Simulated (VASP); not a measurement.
# Zn26MoSe27 (a cell with a defect) in VASP: a series of runs

Zn26MoSe27 (a cell with a defect) is run at these levels: PBE; tasks: single point.

Everything below comes from runs of VASP 6.6.1. Logs are shortened: lines on timing, memory, paths and dates and some standing lists are left out, and cuts for length are marked.

### 1 The cell of the first run

The cell holds a defect, 54 atoms: a = 12.023 Å, b = 12.023 Å, c = 12.023 Å, α = 60.00°, β = 60.00°, γ = 60.00°.

### 2 Single point, PBE, collinear spin

Contents of INCAR:

```
SYSTEM = Zn26MoSe27
PREC     = Accurate       ! precision mode
ENCUT    = 400            ! plane-wave cutoff, eV
EDIFF    = 1E-6           ! SCF threshold, eV
ISMEAR   = 0              ! smearing method
SIGMA    = 0.05           ! smearing width, eV
LREAL    = Auto         
LASPH    = .TRUE.         ! aspherical terms in the spheres
NELM     = 200            ! most SCF steps
ALGO     = Normal         ! electronic algorithm
ISIF     = 2              ! what is computed and relaxed
LWAVE    = .FALSE.        ! write WAVECAR
LCHARG   = .FALSE.        ! write CHGCAR
ISPIN    = 2              ! spin polarisation
MAGMOM   = 0.17 0 0 0 0 0 0 0 0 0 0 0 0 0 0 0 0 0 0 0 0 0 0 0 0 0 0 0 0 0 0 0 0 0 0 0 0 0 0 0 0 0 0 0 0 0 0 0 0 0 0 0 0 0 ! initial moments
LORBIT   = 11             ! projections on sites
LMAXMIX  = 4              ! l up to which the mixer works
GGA      = PE             ! functional
NBANDS   = 281            ! bands
GGA_COMPAT= .FALSE.
```

Contents of KPOINTS:

```
regular mesh
0
G
  1 1 1
  0 0 0
```

Contents of POSCAR:

```
Zn26MoSe27
1.0
    0.0000000000      8.5014000000      8.5014000000
    8.5014000000      0.0000000000      8.5014000000
    8.5014000000      8.5014000000      0.0000000000
Mo Zn Se
1 26 27
Direct
   -0.0002813055      0.0003401829     -0.0003456050
   -0.0006556185     -0.0004883046      0.3351813099
   -0.0006095295     -0.0004829142      0.6653940412
   -0.0005901402      0.3353864943     -0.0007487075
   -0.0011198876      0.3338733018      0.3333278004
   -0.0005372750      0.3354804907      0.6653746738
   -0.0006249634      0.6659603357     -0.0006678537
   -0.0007329674      0.6659437379      0.3352797774
   -0.0002601234      0.6668125004      0.6665754374
    0.3350841624     -0.0003708033     -0.0006968408
    0.3335933321     -0.0008310151      0.3333213256
    0.3353158631     -0.0004706842      0.6655463248
    0.3335273850      0.3338353775     -0.0011768675
    0.3335710743      0.3338998292      0.3333366426
    0.3332611906      0.3335348619      0.6664415545
    0.3349567847      0.6660212837     -0.0006295334
    0.3334197220      0.6667281585      0.3331141025
    0.3332929152      0.6667721783      0.6664246296
    0.6656625716     -0.0003283189     -0.0006422394
    0.6654915186     -0.0004527619      0.3354327840
    0.6665980739     -0.0000546329      0.6666301924
    0.6656150012      0.3355202126     -0.0007434820
    0.6665375591      0.3335499911      0.3331234331
    0.6665773687      0.3334555495      0.6664926796
    0.6666526987      0.6668934665     -0.0004195198
    0.6665572421      0.6667315350      0.3331032843
    0.6666050084      0.6668227862      0.6666159154
    0.0825844153      0.0829530486      0.0825689465
    0.0829440372      0.0832390491      0.4166147605
    0.0827009947      0.0830081842      0.7511592258
    0.0829185401      0.4171691374      0.0827441208
    0.0829313717      0.4172078217      0.4165699936
    0.0834214176      0.4166800532      0.7497207432
    0.0825147886      0.7519469334      0.0826258692
    0.0834928106      0.7500483295      0.4163967923
    0.0834415637      0.7500586194      0.7497543089
    0.4168106484      0.0832506904      0.0827529721
    0.4167152730      0.0832634175      0.4167425568
    0.4164407438      0.0836581440      0.7497539462
    0.4168004440      0.4172067458      0.0827597832
    0.4166682709      0.4168553850      0.4165484502
    0.4166993739      0.4168917980      0.7495142332
    0.4164928875      0.7501182360      0.0832737158
    0.4166777018      0.7499099748      0.4165432443
    0.4164451774      0.7501057421      0.7497983944
    0.7513033796      0.0830443883      0.0827414142
    0.7498337149      0.0836344406      0.4164390709
    0.7498905817      0.0836025609      0.7498082625
    0.7498523298      0.4167631931      0.0832843485
    0.7496432118      0.4168602445      0.4165867534
    0.7499229279      0.4166944357      0.7497552703
    0.7498493056      0.7501428324      0.0832773621
    0.7497830231      0.7501013184      0.4164341190
    0.7499289248      0.7501471598      0.7497680471
```

Potentials or basis: VASP PAW PBE potentials, release 64 (Mo_sv, Zn, Se).

The run is started by

```console
cat potpaw_PBE.64/Mo_sv/POTCAR potpaw_PBE.64/Zn/POTCAR potpaw_PBE.64/Se/POTCAR > POTCAR
mpirun -np 1 vasp_gam > vasp.out
```

OUTCAR:

```text
SYSTEM = Zn26MoSe27
   PREC = Accurate
   ENCUT = 400
   EDIFF = 1E-6
   ISMEAR = 0
   LREAL = Auto
   LASPH = .TRUE.
   NELM = 200
   ISIF = 2
   ISPIN = 2
   LORBIT = 11
   GGA = PE

 ion  position               nearest neighbor table
   1  1.000  0.000  1.000-  28 2.44  34 2.44  46 2.44  30 2.44
   2  0.999  1.000  0.335-  29 2.44  35 2.45  47 2.45  28 2.48
   3  0.999  1.000  0.665-  29 2.44  36 2.45  48 2.45  30 2.48
   4  0.999  0.335  0.999-  31 2.44  33 2.45  49 2.45  28 2.48
   5  0.999  0.334  0.333-  50 2.45  31 2.46  32 2.46  29 2.46
   6  0.999  0.335  0.665-  32 2.44  33 2.45  51 2.45  30 2.48
[... 46 lines left out ...]
  53  0.750  0.750  0.416-  20 2.45   8 2.45  26 2.45  27 2.46
  54  0.750  0.750  0.750-  21 2.45  27 2.45   9 2.45  25 2.45

  LATTYP: Found a face centered cubic cell.
 ALAT       =    17.0028000000

  Lattice vectors:

 A1 = (   0.0000000000,   8.5014000000,   8.5014000000)
 A2 = (   8.5014000000,   0.0000000000,   8.5014000000)
 A3 = (   8.5014000000,   8.5014000000,   0.0000000000)

Analysis of symmetry for initial positions (statically):
=====================================================================
 Subroutine PRICEL returns:
 Original cell was already a primitive cell.

 Routine SETGRP: Setting up the symmetry group for a
 face centered cubic supercell.

 Subroutine GETGRP returns: Found  1 space group operations
 (whereof  1 operations were pure point group operations)
 out of a pool of 48 trial point group operations.

The static configuration has the point symmetry C_1 .

Analysis of symmetry for dynamics (positions and initial velocities):
=====================================================================
 Subroutine PRICEL returns:
 Original cell was already a primitive cell.

 Routine SETGRP: Setting up the symmetry group for a
 face centered cubic supercell.

 Subroutine GETGRP returns: Found  1 space group operations
 (whereof  1 operations were pure point group operations)
 out of a pool of 48 trial point group operations.

The dynamic configuration has the point symmetry C_1 .

Analysis of structural, dynamic, and magnetic symmetry:
=====================================================================
 Subroutine PRICEL returns:
 Original cell was already a primitive cell.

 Routine SETGRP: Setting up the symmetry group for a
 face centered cubic supercell.

 Subroutine GETGRP returns: Found  1 space group operations
 (whereof  1 operations were pure point group operations)
 out of a pool of 48 trial point group operations.

The overall configuration has the point symmetry C_1 .

[... 223 lines left out ...]
  free energy    TOTEN  =      -162.23840794 eV

  energy without entropy =     -162.20607320  energy(sigma->0) =     -162.22224057

 E-fermi :   3.0802     XC(G=0):  -9.3164

 val. band max:        3.0431827115   @ k =   0.0000   0.0000   0.0000
 cond. band min:       3.1162207212   @ k =   0.0000   0.0000   0.0000
 fundamental gap:      0.0730380097
 Fermi energy:         3.0802279793

 spin component 1

 k-point     1 :       0.0000    0.0000    0.0000
  band No.  band energies     occupation
      1     -57.6780      1.00000
      2     -31.8763      1.00000
      3     -31.8747      1.00000
      4     -31.8682      1.00000
      5     -11.4397      1.00000
      6     -10.9095      1.00000
[... 248 lines left out ...]
    255       4.5354      0.00000
    256       4.7485      0.00000
 Fermi energy:         3.0802279793

 spin component 2

 k-point     1 :       0.0000    0.0000    0.0000
  band No.  band energies     occupation
      1     -57.5483      1.00000
      2     -31.7322      1.00000
      3     -31.7311      1.00000
      4     -31.7284      1.00000
      5     -11.4385      1.00000
      6     -10.9074      1.00000
[... 248 lines left out ...]
    255       4.5451      0.00000
    256       4.7527      0.00000
 [bands above 256 left out]

------------------------ aborting loop because EDIFF is reached ----------------------------------------

  FORCE on cell =-STRESS in cart. coord.  units (eV):
  Direction    XX          YY          ZZ          XY          YZ          ZX
  --------------------------------------------------------------------------------------
  -------------------------------------------------------------------------------------
  Total       26.9906048     26.9872008     27.0420506     -0.0199909      0.0157025      0.0425271
  in kB       35.1902093     35.1857713     35.2572842     -0.0260640      0.0204728      0.0554467
  external PRESSURE =      35.2110883 kB  Pullay stress =       0.0000000 kB

 VOLUME and BASIS-vectors are now :
 -----------------------------------------------------------------------------
  energy-cutoff  :      400.00
  volume of cell :     1228.86
      direct lattice vectors                 reciprocal lattice vectors
     0.000000000  8.501400000  8.501400000    -0.058813842  0.058813842  0.058813842
     8.501400000  0.000000000  8.501400000     0.058813842 -0.058813842  0.058813842
     8.501400000  8.501400000  0.000000000     0.058813842  0.058813842 -0.058813842

 POSITION                                       TOTAL-FORCE (eV/Angst)
 -----------------------------------------------------------------------------------
      8.50135     16.99747      8.50190        -0.003887     -0.003100      0.003570
     11.34676     11.34534     16.99308        -0.004239     -0.006394      0.002014
     14.15408     14.15300     16.99351         0.006093      0.003664      0.002765
     11.34629     16.99142     11.34764        -0.000996     -0.004037     -0.002385
      5.67214     11.32563     11.33027         0.000093      0.002112     -0.000507
      8.50867     14.15345     11.34889         0.000155      0.001606     -0.003522
[... 46 lines left out ...]
      9.91718      9.91448     12.75112        -0.000812      0.000024     -0.003889
     12.75138     12.74952     12.75275         0.002261      0.006803     -0.002331
 -----------------------------------------------------------------------------------
    total drift:                               -0.000348      0.006570     -0.001862

  FREE ENERGIE OF THE ION-ELECTRON SYSTEM (eV)
  ---------------------------------------------------
  free  energy   TOTEN  =      -162.2384079394 eV

  energy  without entropy=     -162.2060732029  energy(sigma->0) =     -162.22224057

 total charge

# of ion       s       p       d       tot
------------------------------------------
    1        2.265   6.097   4.158  12.521
    2        0.526   0.453   9.785  10.764
    3        0.526   0.453   9.785  10.764
    4        0.526   0.453   9.785  10.764
    5        0.514   0.450   9.789  10.754
    6        0.526   0.453   9.785  10.764
[... 46 lines left out ...]
   53        1.422   2.475   0.028   3.925
   54        1.422   2.476   0.028   3.926
--------------------------------------------------
tot         54.232  84.454 259.499 398.185

 magnetization (x)

# of ion       s       p       d       tot
------------------------------------------
    1        0.002   0.001   0.211   0.215
    2        0.001   0.001  -0.000   0.002
    3        0.001   0.001  -0.000   0.002
    4        0.001   0.001  -0.000   0.002
    5        0.000   0.000  -0.000   0.000
    6        0.001   0.001  -0.000   0.002
[... 46 lines left out ...]
   53        0.000   0.001  -0.000   0.001
   54        0.000  -0.000  -0.000   0.000
--------------------------------------------------
tot          0.019   0.010   0.218   0.247
```

Wall time 29 min (1 thread of Intel Xeon 8259CL, shared host); peak memory 1.4 GiB.

What came out:

```
Free energy                                           : -162.2384 eV
Pressure                                              : 3.5 GPa
Largest force                                         : 0.020 eV/Å
Net moment                                            : 0.31 μB per cell
Site moments                                          : Mo +0.21; Zn +0.00; Se -0.00, +0.00 (each value once) μB
Valence electrons inside the program's atomic spheres : Mo 12.52; Zn 10.76, 10.75 (each value once); Se 3.92, 3.93 (each value once)
```

Forces in eV/Å, atoms in the order of the input:
```
Mo  -0.004 -0.003  0.004
Zn  -0.004 -0.006  0.002
Zn   0.006  0.004  0.003
Zn  -0.001 -0.004 -0.002
Zn   0.000  0.002 -0.001
Zn   0.000  0.002 -0.004
Zn   0.000 -0.004  0.002
Zn  -0.003 -0.008  0.006
Zn  -0.001  0.000  0.001
Zn  -0.002 -0.003 -0.002
Zn   0.003  0.001 -0.001
Zn   0.006 -0.006 -0.004
Zn  -0.001 -0.002  0.001
Zn   0.001  0.001 -0.002
Zn  -0.002  0.001 -0.002
Zn   0.000 -0.001  0.003
Zn   0.002 -0.004 -0.002
Zn   0.002  0.000  0.000
Zn  -0.002 -0.001  0.000
Zn  -0.006 -0.006  0.006
Zn   0.000 -0.002  0.001
Zn  -0.001  0.002  0.000
Zn  -0.003  0.002 -0.002
Zn  -0.001  0.001  0.000
Zn   0.000 -0.001  0.000
Zn   0.003  0.002  0.003
Zn  -0.001 -0.001  0.000
Se  -0.002  0.003 -0.005
Se   0.001  0.003  0.006
Se   0.010  0.014 -0.010
Se   0.002  0.002 -0.001
Se  -0.006  0.004 -0.003
Se  -0.001  0.000  0.001
Se   0.003  0.003  0.002
Se  -0.002  0.001  0.001
Se  -0.001  0.001 -0.001
Se   0.003  0.004  0.000
Se  -0.001 -0.005  0.001
Se   0.001  0.001  0.002
Se   0.001  0.003 -0.003
Se  -0.001 -0.003  0.000
Se   0.001 -0.001 -0.001
Se   0.001 -0.004 -0.002
Se   0.000 -0.002  0.001
Se  -0.002  0.002 -0.003
Se  -0.004  0.012  0.004
Se   0.004  0.000  0.001
Se   0.002 -0.002  0.001
Se   0.000 -0.003  0.001
Se  -0.002 -0.001  0.000
Se  -0.002 -0.002 -0.001
Se   0.001 -0.003  0.001
Se  -0.001  0.000 -0.004
Se   0.002  0.007 -0.002
```

Caveat: the k points lie up to 0.64 Å⁻¹ apart.

### 3 Single point, PBE, collinear spin

Contents of INCAR:

```
SYSTEM = Zn26MoSe27
PREC = Accurate
ENCUT = 400
EDIFF = 1E-6
ISMEAR = 0
SIGMA = 0.05
LREAL = Auto
LASPH = .TRUE.
NELM = 200
ALGO = Normal
ISIF = 2
LWAVE = .FALSE.
LCHARG = .TRUE.
ISPIN = 2
MAGMOM = 0.5 0 0 0 0 0 0 0 0 0 0 0 0 0 0 0 0 0 0 0 0 0 0 0 0 0 0 0.5 0 0.5 0 0 0 0.5 0 0 0 0 0 0 0 0 0 0 0 0.5 0 0 0 0 0 0 0 0
LORBIT = 11
LMAXMIX = 4
GGA = PE
LELF = .TRUE.
LVHAR = .TRUE.
NBANDS = 281
GGA_COMPAT = .FALSE.
```

Contents of KPOINTS:

```
Automatic mesh
0
G
  1 1 1
  0 0 0
```

POSCAR is that of step 2.

Potentials or basis: VASP PAW PBE potentials, release 64 (Mo_sv, Zn, Se).

The run is started by

```console
cat potpaw_PBE.64/Mo_sv/POTCAR potpaw_PBE.64/Zn/POTCAR potpaw_PBE.64/Se/POTCAR > POTCAR
mpirun -np 1 vasp_gam > vasp.out
```

OUTCAR:

```text
SYSTEM = Zn26MoSe27
   PREC = Accurate
   ENCUT = 400
   EDIFF = 1E-6
   ISMEAR = 0
   LREAL = Auto
   LASPH = .TRUE.
   NELM = 200
   ISIF = 2
   ISPIN = 2
   LORBIT = 11
   GGA = PE

 ion  position               nearest neighbor table
   1  1.000  0.000  1.000-  28 2.44  34 2.44  46 2.44  30 2.44
   2  0.999  1.000  0.335-  29 2.44  35 2.45  47 2.45  28 2.48
   3  0.999  1.000  0.665-  29 2.44  36 2.45  48 2.45  30 2.48
   4  0.999  0.335  0.999-  31 2.44  33 2.45  49 2.45  28 2.48
   5  0.999  0.334  0.333-  50 2.45  31 2.46  32 2.46  29 2.46
   6  0.999  0.335  0.665-  32 2.44  33 2.45  51 2.45  30 2.48
[... 46 lines left out ...]
  53  0.750  0.750  0.416-  20 2.45   8 2.45  26 2.45  27 2.46
  54  0.750  0.750  0.750-  21 2.45  27 2.45   9 2.45  25 2.45

  LATTYP: Found a face centered cubic cell.
 ALAT       =    17.0028000000

  Lattice vectors:

 A1 = (   0.0000000000,   8.5014000000,   8.5014000000)
 A2 = (   8.5014000000,   0.0000000000,   8.5014000000)
 A3 = (   8.5014000000,   8.5014000000,   0.0000000000)

Analysis of symmetry for initial positions (statically):
=====================================================================
 Subroutine PRICEL returns:
 Original cell was already a primitive cell.

 Routine SETGRP: Setting up the symmetry group for a
[... 806 lines left out ...]
  energy-cutoff  :      400.00
  volume of cell :     1228.86
      direct lattice vectors                 reciprocal lattice vectors
     0.000000000  8.501400000  8.501400000    -0.058813842  0.058813842  0.058813842
     8.501400000  0.000000000  8.501400000     0.058813842 -0.058813842  0.058813842
     8.501400000  8.501400000  0.000000000     0.058813842  0.058813842 -0.058813842

 POSITION                                       TOTAL-FORCE (eV/Angst)
 -----------------------------------------------------------------------------------
      8.50135     16.99747      8.50190        -0.003884     -0.003109      0.003576
     11.34676     11.34534     16.99308        -0.004196     -0.006336      0.001729
     14.15408     14.15300     16.99351         0.006049      0.003604      0.002477
     11.34629     16.99142     11.34764        -0.000970     -0.003929     -0.002410
      5.67214     11.32563     11.33027         0.000073      0.002115     -0.000441
      8.50867     14.15345     11.34889         0.000105      0.001582     -0.003567
[... 46 lines left out ...]
      9.91718      9.91448     12.75112        -0.000767      0.000089     -0.004004
     12.75138     12.74952     12.75275         0.002263      0.006801     -0.002327
 -----------------------------------------------------------------------------------
    total drift:                               -0.000346      0.006574     -0.001872

  FREE ENERGIE OF THE ION-ELECTRON SYSTEM (eV)
  ---------------------------------------------------
  free  energy   TOTEN  =      -162.2384085564 eV

  energy  without entropy=     -162.2058496565  energy(sigma->0) =     -162.22212911

 total charge

# of ion       s       p       d       tot
------------------------------------------
    1        2.265   6.097   4.156  12.518
    2        0.526   0.453   9.785  10.764
    3        0.526   0.453   9.786  10.764
    4        0.526   0.453   9.785  10.764
    5        0.514   0.450   9.789  10.754
    6        0.526   0.453   9.785  10.764
[... 46 lines left out ...]
   53        1.422   2.475   0.028   3.925
   54        1.422   2.476   0.028   3.926
--------------------------------------------------
tot         54.234  84.454 259.496 398.184

 magnetization (x)

# of ion       s       p       d       tot
------------------------------------------
    1        0.002   0.001   0.213   0.217
    2        0.001   0.001  -0.000   0.002
    3        0.001   0.001  -0.000   0.002
    4        0.001   0.001  -0.000   0.002
    5        0.000   0.000  -0.000   0.000
    6        0.001   0.001  -0.000   0.002
[... 46 lines left out ...]
   53        0.000   0.001  -0.000   0.001
   54        0.000  -0.000  -0.000   0.000
--------------------------------------------------
tot          0.019   0.010   0.220   0.249
```

It took 44 min on 1 thread of Intel Xeon 8259CL, shared host; peak memory 1.4 GiB.

What came out:

- Free energy: -162.2384 eV
- Pressure: 3.5 GPa
- Largest force: 0.019 eV/Å
- Net moment: 0.31 μB per cell
- Site moments: Mo +0.22; Zn +0.00; Se -0.00, +0.00 (each value once) μB
- Valence electrons inside the program's atomic spheres: Mo 12.52; Zn 10.76, 10.75 (each value once); Se 3.92, 3.93 (each value once)

Forces on the atoms (eV/Å):
```
Mo  -0.004 -0.003  0.004
Zn  -0.004 -0.006  0.002
Zn   0.006  0.004  0.002
Zn  -0.001 -0.004 -0.002
Zn   0.000  0.002  0.000
Zn   0.000  0.002 -0.004
Zn   0.000 -0.004  0.002
Zn  -0.003 -0.008  0.006
Zn  -0.001  0.000  0.001
Zn  -0.002 -0.003 -0.002
Zn   0.003  0.001 -0.001
Zn   0.006 -0.006 -0.004
Zn  -0.001 -0.002  0.001
Zn   0.001  0.001 -0.002
Zn  -0.002  0.001 -0.002
Zn   0.000 -0.001  0.004
Zn   0.002 -0.004 -0.002
Zn   0.002  0.000  0.000
Zn  -0.002 -0.001  0.000
Zn  -0.006 -0.006  0.006
Zn   0.000 -0.002  0.001
Zn  -0.001  0.002  0.000
Zn  -0.003  0.002 -0.002
Zn  -0.001  0.001  0.000
Zn   0.000 -0.001  0.000
Zn   0.003  0.002  0.003
Zn  -0.001 -0.001  0.000
Se  -0.001  0.004 -0.004
Se   0.001  0.003  0.006
Se   0.009  0.014 -0.009
Se   0.002  0.002 -0.001
Se  -0.006  0.004 -0.003
Se  -0.001  0.000  0.001
Se   0.002  0.004  0.001
Se  -0.002  0.001  0.002
Se  -0.001  0.001  0.000
Se   0.003  0.004  0.000
Se  -0.001 -0.005  0.001
Se   0.001  0.001  0.002
Se   0.001  0.003 -0.003
Se  -0.001 -0.003  0.000
Se   0.001 -0.001 -0.001
Se   0.001 -0.004 -0.002
Se   0.000 -0.002  0.001
Se  -0.002  0.002 -0.003
Se  -0.003  0.012  0.003
Se   0.004  0.000  0.001
Se   0.002 -0.002  0.001
Se   0.000 -0.003  0.001
Se  -0.002 -0.001  0.000
Se  -0.002 -0.002 -0.001
Se   0.001 -0.003  0.000
Se  -0.001  0.000 -0.004
Se   0.002  0.007 -0.002
```

Levels at points of the mesh, in eV from the Fermi level:
Spin up:
| k point | band 242 | band 243 | band 244 | band 245 | band 246 | band 247 |
| --- | --- | --- | --- | --- | --- | --- |
| (0.00, 0.00, 0.00) | -1.35 | -0.19 | -0.19 | 0.04 | 1.01 | 1.01 |
Spin down:
| k point | band 240 | band 241 | band 242 | band 243 | band 244 | band 245 | band 246 | band 247 | band 248 | band 249 |
| --- | --- | --- | --- | --- | --- | --- | --- | --- | --- | --- |
| (0.00, 0.00, 0.00) | -1.35 | -1.35 | -1.35 | -0.04 | -0.04 | 0.04 | 1.06 | 1.06 | 1.06 | 1.36 |

Caveat: the k points lie up to 0.64 Å⁻¹ apart.
